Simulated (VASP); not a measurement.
# Ti3Al in VASP: single point with PBEsol

Aim: the single point of Ti3Al with PBEsol.

Program: VASP 6.6.1. These are calculated values, not measurements. Logs are shortened: lines on timing, memory, paths and dates and some standing lists are left out, and cuts for length are marked.

### 1 The cell of the first run

The typed cell holds 8 atoms: a = 2.895 Å, b = 2.894 Å, c = 18.280 Å, α = 90.00°, β = 90.00°, γ = 119.98°.

### 2 Single point, PBEsol

File INCAR:

```
SYSTEM = Ti3Al
ALGO     = Fast           ! electronic algorithm
EDIFF    = 1E-6           ! SCF threshold, eV
ENCUT    = 520            ! plane-wave cutoff, eV
GGA      = PS             ! functional
ISIF     = 2              ! what is computed and relaxed
ISMEAR   = 0              ! smearing method
LASPH    = .True.         ! aspherical terms in the spheres
LCHARG   = .False.        ! write CHGCAR
LREAL    = .False.        ! projectors in reciprocal space
LWAVE    = .False.        ! write WAVECAR
NBANDS   = 49             ! bands
NELM     = 100            ! most SCF steps
PREC     = Accurate       ! precision mode
SIGMA    = 0.15           ! smearing width, eV
```

File KPOINTS:

```
k-points
0
Gamma
  12 12 2
  0 0 0
```

File POSCAR:

```
Ti3Al
1.0
    2.8954624376      0.0010515853      0.0000019373
   -1.4468205192      2.5063653819     -0.0000039350
    0.0000122288     -0.0000216210     18.2801943370
Ti Al
6 2
Direct
    0.6673955087      0.3333215051      0.4999982470
    0.6671557644      0.3337853256      0.0000001851
    0.3329352980      0.6664592673      0.3755506358
    0.3329424652      0.6664868499      0.8755480440
    0.3330735260      0.6666739757      0.1244557869
    0.3330807686      0.6666028805      0.6244481835
    0.6666127029      0.3332163078      0.2500011133
    0.6668039663      0.3334538880      0.7499978043
```

Potentials or basis: VASP PAW PBE potentials, release 64 (Ti_sv, Al).

Command:

```bash
> cat potpaw_PBE.64/Ti_sv/POTCAR potpaw_PBE.64/Al/POTCAR > POTCAR
> mpirun -np 1 vasp_std > vasp.out
```

OUTCAR:

```text
SYSTEM = Ti3Al
   EDIFF = 1E-6
   ENCUT = 520
   GGA = PS
   ISIF = 2
   ISMEAR = 0
   LASPH = .True.
   LREAL = .False.
   NELM = 100
   PREC = Accurate

 ion  position               nearest neighbor table
   1  0.667  0.333  0.500-   3 2.82   6 2.82   6 2.82   3 2.82   3 2.82   6 2.82
   2  0.667  0.334  0.000-   4 2.82   5 2.82   4 2.82   5 2.82   5 2.82   4 2.82
   3  0.333  0.666  0.376-   1 2.82   1 2.82   1 2.82   7 2.84   7 2.84   7 2.84
   4  0.333  0.666  0.876-   2 2.82   2 2.82   2 2.82   8 2.84   8 2.84   8 2.84
   5  0.333  0.667  0.124-   2 2.82   2 2.82   2 2.82   7 2.84   7 2.84   7 2.84
   6  0.333  0.667  0.624-   1 2.82   1 2.82   1 2.82   8 2.84   8 2.84   8 2.84
   7  0.667  0.333  0.250-   5 2.84   3 2.84   5 2.84   3 2.84   3 2.84   5 2.84
   8  0.667  0.333  0.750-   4 2.84   6 2.84   6 2.84   4 2.84   6 2.84   4 2.84

  Warning from LATTYP: Monoclinic adjustment (A1->A3, A2->A1, A3->A2)!
  LATTYP: Found a simple monoclinic cell.
 ALAT       =     2.8939863584
 B/A-ratio  =     6.3166138583
 C/A-ratio  =     1.0005101165
 COS(beta)  =    -0.4996257664

  Lattice vectors:

 A1 = (  -1.4468205192,   2.5063653819,  -0.0000039350)
 A2 = (   0.0000122288,  -0.0000216210,  18.2801943370)
 A3 = (   2.8954624376,   0.0010515853,   0.0000019373)

Analysis of symmetry for initial positions (statically):
=====================================================================
 Subroutine PRICEL returns:
 Original cell was already a primitive cell.

 Routine SETGRP: Setting up the symmetry group for a
 simple monoclinic supercell.

 Subroutine GETGRP returns: Found  1 space group operations
 (whereof  1 operations were pure point group operations)
 out of a pool of  4 trial point group operations.

The static configuration has the point symmetry C_1 .

Analysis of symmetry for dynamics (positions and initial velocities):
=====================================================================
 Subroutine PRICEL returns:
 Original cell was already a primitive cell.

 Routine SETGRP: Setting up the symmetry group for a
 simple monoclinic supercell.

 Subroutine GETGRP returns: Found  1 space group operations
 (whereof  1 operations were pure point group operations)
 out of a pool of  4 trial point group operations.

The dynamic configuration has the point symmetry C_1 .

 Subroutine INISYM returns: Found  1 space group operations
 (whereof  1 operations are pure point group operations),
 and found     1 'primitive' translations

----------------------------------------------------------------------------------------

                                     Primitive cell

  volume of cell :     132.6888

  direct lattice vectors                    reciprocal lattice vectors
     2.895462438  0.001051585  0.000001937     0.345295584  0.199324783  0.000000005
    -1.446820519  2.506365382 -0.000003935    -0.000144874  0.398900496  0.000000472
     0.000012229 -0.000021621 18.280194337    -0.000000037  0.000000065  0.054704014

  length of vectors
     2.895462629  2.893986358 18.280194337     0.398697140  0.398900522  0.054704014

  position of ions in fractional coordinates (direct lattice)
     0.667395509  0.333321505  0.499998247
     0.667155764  0.333785326  0.000000185
     0.332935298  0.666459267  0.375550636
     0.332942465  0.666486850  0.875548044
     0.333073526  0.666673976  0.124455787
     0.333080769  0.666602881  0.624448184
     0.666612703  0.333216308  0.250001113
     0.666803966  0.333453888  0.749997804

  ion indices of the primitive-cell ions
   primitive index   ion index
                 1           1
                 2           2
                 3           3
                 4           4
                 5           5
                 6           6
                 7           7
                 8           8

----------------------------------------------------------------------------------------

 KPOINTS: k-points

Automatic generation of k-mesh.
 Grid dimensions read from file:
 generate k-points for:   12   12    2

 Generating k-lattice:

  Cartesian coordinates                     Fractional coordinates (reciprocal lattice)
     0.028774632  0.016610399  0.000000000     0.083333333 -0.000000000  0.000000000
    -0.000012073  0.033241708  0.000000039    -0.000000000  0.083333333 -0.000000000
    -0.000000018  0.000000032  0.027352007     0.000000000  0.000000000  0.500000000

  Length of vectors
     0.033224762  0.033241710  0.027352007

  Shift w.r.t. Gamma in fractional coordinates (k-lattice)
     0.000000000  0.000000000  0.000000000

 Subroutine IBZKPT returns following result:
 ===========================================

 Found    148 irreducible k-points:

 Following reciprocal coordinates:
            Coordinates               Weight
  0.000000  0.000000  0.000000      1.000000
  0.083333  0.000000  0.000000      2.000000
  0.166667  0.000000  0.000000      2.000000
  0.250000  0.000000 -0.000000      2.000000
  0.333333  0.000000 -0.000000      2.000000
  0.416667 -0.000000  0.000000      2.000000
[... 16 lines left out ...]
  0.250000  0.166667 -0.000000      2.000000
  0.333333  0.166667 -0.000000      2.000000
 [... further k-points ...]
   k-points           NKPTS =    148   k-points in BZ     NKDIM =    148   number of bands    NBANDS=     49
   number of dos      NEDOS =    301   number of ions     NIONS =      8
   total plane-waves  NPLWV =  80640
   dimension x,y,z NGX =    24 NGY =   24 NGZ =  140
   dimension x,y,z NGXF=    48 NGYF=   48 NGZF=  280
   ions per type =               6   2
   NGX,Y,Z   is equivalent  to a cutoff of  13.78, 13.79, 12.73 a.u.
   NGXF,Y,Z  is equivalent  to a cutoff of  27.56, 27.57, 25.46 a.u.
 SYSTEM =  Ti3Al
   PREC   = accura    normal or accurate (medium, high low for compatibility)
   ISTART =      0    job   : 0-new  1-cont  2-samecut
   ICHARG =      2    charge: 1-file 2-atom 10-const
   ISPIN  =      1    spin polarized calculation?
   LNONCOLLINEAR =      F non collinear calculations
   LSORBIT =      F    spin-orbit coupling
   LASPH  =      T    aspherical Exc in radial PAW
   ENCUT  =  520.0 eV  38.22 Ry    6.18 a.u.   5.38  5.38 33.99*2*pi/ulx,y,z
   NELM   =    100;   NELMIN=  2; NELMDL= -5     # of ELM steps
   EDIFF  = 0.1E-05   stopping-criterion for ELM
   LREAL  =      F    real-space projection
   EDIFFG = 0.1E-04   stopping-criterion for IOM
   NSW    =      0    number of steps for IOM
   IBRION =     -1    ionic relax: 0-MD 1-quasi-New 2-CG
   NFREE  =      0    steps in history (QN), initial steepest desc. (CG)
   ISIF   =      2    stress and relaxation
   ISYM   =      2    0-nonsym 1-usesym 2-fastsym
   POTIM  = 0.5000    time-step for ionic-motion
   TEBEG  =    0.0;   TEEND  =   0.0 temperature during run
   PSTRESS=    0.0 pullay stress
   NELECT =      78.0000    total number of electrons
   NUPDOWN=      -1.0000    fix difference up-down
   EMIN   =  10.00;   EMAX   =-10.00  energy-range for DOS
   EFERMI =   0.00;   METHOD = LEGACY
   ISMEAR =     0;   SIGMA  =   0.15  broadening in eV -4-tet -1-fermi 0-gaus
   EFERMI_NEDOS =   21; number of points for ismear=-14 and -15
   IALGO  =     68    algorithm
   IMIX   =      4    mixing-type and parameters
     AMIX     =   0.40;   BMIX     =  1.00
     AMIX_MAG =   1.60;   BMIX_MAG =  1.00
  volume/ion in A,a.u.               =      16.59       111.93
  Fermi-wavevector in a.u.,A,eV,Ry     =   1.371392  2.591555 25.588699  1.880716
  Thomas-Fermi vector in A             =   2.497093
   LORBIT       =      0    0 simple, 1 ext, 2 COOP (PROOUT), +10 PAW based schemes
   GGA     = PS    functional components
   LHFCALC =     F    Hartree Fock is set to
   AEXX    =    0.0000 exact exchange contribution
   IVDW    =     0    specifies the selected vdW correction
   LEPSILON=     F    determine dielectric tensor
   LRPA    =     F    only Hartree local field effects (RPA)
 non-spin polarized calculation
 RMM-DIIS sequential band-by-band and
 Gauss-broadening in eV      SIGMA  =   0.15
  energy-cutoff  :      520.00
  volume of cell :      132.69
 maximum number of plane-waves:      3644
 NGX is ok and might be reduce to    24

 number of electron      77.9999985 magnetization

 Free energy of the ion-electron system (eV)
  ---------------------------------------------------
  ext. energy  EPLUGINS =         0.00000000
  ---------------------------------------------------
  free energy    TOTEN  =       -59.28352622 eV

  energy without entropy =      -59.19737301  energy(sigma->0) =      -59.24044962

 E-fermi :   8.1998     XC(G=0): -11.4566

 val. band max:        8.1758081858   @ k =  -0.0833   0.1667   0.5000
 cond. band min:       8.2051749290   @ k =   0.2500   0.2500   0.0000
 fundamental gap:      0.0293667432
 Fermi energy:         8.1998198290

 k-point     1 :       0.0000    0.0000    0.0000
  band No.  band energies     occupation
      1     -48.2257      2.00000
      2     -48.2257      2.00000
      3     -48.1696      2.00000
      4     -48.1695      2.00000
      5     -48.1015      2.00000
      6     -48.1014      2.00000
[... 41 lines left out ...]
     48       9.4819      0.00000
     49       9.4827      0.00000

 k-point     2 :       0.0833    0.0000    0.0000
  band No.  band energies     occupation
      1     -48.2181      2.00000
      2     -48.2181      2.00000
      3     -48.1638      2.00000
      4     -48.1638      2.00000
      5     -48.0976      2.00000
      6     -48.0975      2.00000
[... 41 lines left out ...]
     48       9.4320      0.00000
     49       9.6141      0.00000

 k-point     3 :       0.1667    0.0000    0.0000
  band No.  band energies     occupation
      1     -48.1970      2.00000
      2     -48.1970      2.00000
      3     -48.1480      2.00000
      4     -48.1480      2.00000
      5     -48.0872      2.00000
      6     -48.0872      2.00000
[... 41 lines left out ...]
     48       9.5474      0.00000
     49       9.9656      0.00000

 k-point     4 :       0.2500    0.0000   -0.0000
  band No.  band energies     occupation
      1     -48.1670      2.00000
      2     -48.1669      2.00000
      3     -48.1264      2.00000
      4     -48.1264      2.00000
      5     -48.0741      2.00000
      6     -48.0740      2.00000
[... 977 lines left out ...]
     48       9.7949      0.00000
     49       9.9036      0.00000

 k-point    23 :       0.2500    0.1667   -0.0000
  band No.  band energies     occupation
      1     -48.1223      2.00000
      2     -48.1223      2.00000
      3     -48.0967      2.00000
      4     -48.0966      2.00000
      5     -48.0593      2.00000
      6     -48.0593      2.00000
[... 41 lines left out ...]
     48       9.7993      0.00000
     49      10.1821      0.00000

 k-point    24 :       0.3333    0.1667   -0.0000
  band No.  band energies     occupation
      1     -48.0982      2.00000
      2     -48.0981      2.00000
      3     -48.0828      2.00000
      4     -48.0828      2.00000
      5     -48.0559      2.00000
      6     -48.0558      2.00000
[... 41 lines left out ...]
     48       9.9078      0.00000
     49      10.4271      0.00000

 [... further k-points ...]

------------------------ aborting loop because EDIFF is reached ----------------------------------------

  FORCE on cell =-STRESS in cart. coord.  units (eV):
  Direction    XX          YY          ZZ          XY          YZ          ZX
  --------------------------------------------------------------------------------------
  -------------------------------------------------------------------------------------
  Total       -0.1558769     -0.1437489     -0.1124918     -0.0169091      0.0009261      0.0004601
  in kB       -1.8821674     -1.7357247     -1.3583052     -0.2041725      0.0111825      0.0055554
  external PRESSURE =      -1.6587324 kB  Pullay stress =       0.0000000 kB

 VOLUME and BASIS-vectors are now :
 -----------------------------------------------------------------------------
  energy-cutoff  :      520.00
  volume of cell :      132.69
      direct lattice vectors                 reciprocal lattice vectors
     2.895462438  0.001051585  0.000001937     0.345295584  0.199324783  0.000000005
    -1.446820519  2.506365382 -0.000003935    -0.000144874  0.398900496  0.000000472
     0.000012229 -0.000021621 18.280194337    -0.000000037  0.000000065  0.054704014

 POSITION                                       TOTAL-FORCE (eV/Angst)
 -----------------------------------------------------------------------------------
      1.45017      0.83612      9.14007        -0.001474      0.000414      0.000134
      1.44880      0.83729      0.00000         0.000179     -0.000926      0.000087
     -0.00024      1.67073      6.86514         0.000779     -0.000019      0.012422
     -0.00025      1.67079     16.00519         0.000148      0.001209      0.012652
     -0.00015      1.67128      2.27507        -0.000397     -0.000590     -0.013203
     -0.00002      1.67109     11.41503         0.000490     -0.000356     -0.012446
      1.44805      0.83586      4.57007         0.000311      0.000840      0.000298
      1.44827      0.83644     13.71011        -0.000034     -0.000573      0.000055
 -----------------------------------------------------------------------------------
    total drift:                                0.000000      0.000042      0.000033

  FREE ENERGIE OF THE ION-ELECTRON SYSTEM (eV)
  ---------------------------------------------------
  free  energy   TOTEN  =       -59.2835262231 eV

  energy  without entropy=      -59.1973730114  energy(sigma->0) =      -59.24044962
```

Wall time 32 min (1 thread of Intel Xeon 6975P-C (Granite Rapids), shared host); peak memory 0.78 GiB.

Results:

| Property | Result |
| --- | --- |
| Free energy | -59.2835 eV |
| Pressure | -0.2 GPa |
| Largest force | 0.013 eV/Å |
| Band gap on the k mesh | zero (bands 39 and 40 overlap by 1.54 eV) |

Forces in eV/Å, atoms in the order of the input:
```
Ti  -0.001  0.000  0.000
Ti   0.000 -0.001  0.000
Ti   0.001  0.000  0.012
Ti   0.000  0.001  0.013
Ti   0.000 -0.001 -0.013
Ti   0.000  0.000 -0.012
Al   0.000  0.001  0.000
Al   0.000 -0.001  0.000
```

Caveat: the PAW data sets were made with another functional, which shifts forces and pressure a little.

The gap in the log of VASP goes by the Fermi energy; the results here count the filled bands.